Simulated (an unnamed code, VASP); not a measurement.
## One calculation of Lu2SiF3, two programs

```xyz
6
Lattice="-2.3472 2.3472 5.0208 2.3472 -2.3472 5.0208 2.3472 2.3472 -5.0208" Properties=species:S:1:pos:R:3 pbc="T T T"
Lu    0.0000    0.0000    7.9635
Lu    0.0000    0.0000    2.0781
Si    0.0000    0.0000    5.0208
F     0.0000    2.3472    2.5104
F     2.3472    0.0000    2.5104
F     0.0000    0.0000    0.0000
```

Alike in both runs: functional PBE; k mesh 12 × 12 × 12; occupations gaussian, width 0.1 eV; no spin polarisation.

The unnamed code relaxed the structure, and its values are those at the end. VASP's run is a single point on that final structure, the one shown.

|  | VASP | unnamed code |
| --- | --- | --- |
| version | VASP 6.6.1 | unnamed code |
| potentials or method | VASP PAW PBE potentials, release 64 (Lu, Si, F) | scalar-relativistic, plane waves, PAW |
| plane-wave cutoff (eV) | 520 | 420 |
| valence electrons in the cell | 75 | 75 |

|  | VASP | unnamed code | unnamed code less VASP |
| --- | --- | --- | --- |
| gap on the k mesh at the Fermi level (eV) | none | none | - |
| pressure (GPa) | 0.4 | 0.0 | -0.37 |
| rms of the force components (eV/Å) | 0.035 | 0.002 | -0.0334 |

A gap of «none» marks a metal or a gap that the smearing closes.

Neither program's run includes spin-orbit coupling.

Cost of the runs:

|  | unnamed code | VASP |
| --- | --- | --- |
| wall time | 130 s | not given |
| run on | 1 thread | 1 core |
| processor | Intel Xeon Platinum 8488C (Sapphire Rapids) | Intel Xeon 8259CL |
| launch command | `dft run input.yaml --threads 1 --pin off --max-ram 2560MiB --backend cpu --events-out ev --progress --plain --runs-dir out` | `mpirun -np 1 vasp_std > vasp.out` |

Each run was timed once on a host shared with other jobs, which can slow it. The unnamed code's time covers its whole relaxation, of 3 steps. The unnamed code was a development build. These times show the scale of the cost.
